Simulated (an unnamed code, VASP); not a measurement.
One calculation of NaCl, two programs

```
Na Cl
1.0
     0.00000    3.44787    3.44787
     3.44787    0.00000    3.44787
     3.44787    3.44787    0.00000
Na Cl
1 1
Direct
  0.00000 0.00000 0.00000
  0.50000 0.50000 0.50000
```

Alike in both runs: task relaxation of cell and atoms; functional PBE; k mesh 6 × 6 × 6; occupations gaussian, width 0.02 eV; no spin polarisation.

|  | VASP | unnamed code |
| --- | --- | --- |
| version | VASP 6.6.1 | unnamed code |
| potentials or method | VASP PAW PBE potentials, release 64 (Na_pv, Cl) | scalar-relativistic, plane waves, PAW |
| plane-wave cutoff (eV) | 600 | 420 |
| valence electrons in the cell | 14 | 16 |

The unnamed code gave:

```
gap on the k mesh at the Fermi level, each at its own relaxed structure (eV)  : 4.98
relaxed volume (Å³/atom)                                                      : 23.17
relaxed length of the cell vector where the two differ most in proportion (Å) : 4.032
```

Problem. Estimate VASP's values.

Solution. gap on the k mesh at the Fermi level, each at its own relaxed structure (eV): 5.00; relaxed volume (Å³/atom): 23.08; relaxed length of the cell vector where the two differ most in proportion (Å): 4.026.

VASP's potentials hold 14 valence electrons a cell and the unnamed code's 16, so a difference there can come from the potentials and not from the codes.

Noted on VASP's run: the volume moved by over 15 %.

Time and hardware:

|  | VASP | unnamed code |
| --- | --- | --- |
| wall time | not given | 9.5 s |
| run on | 1 core | 1 thread |
| processor | Intel Xeon Platinum 8488C (Sapphire Rapids) | not recorded |
| launch command | `mpirun -np 1 vasp_std > vasp.out` | `dft run input.yaml --threads 1 --pin off --max-ram 1331MiB --backend cpu --events-out ev --progress --plain --runs-dir out` |

Each run was timed once on a shared host, so it is rough. The unnamed code's time covers its whole relaxation, of 7 steps. The unnamed code was a development build. These times show the scale of the cost.
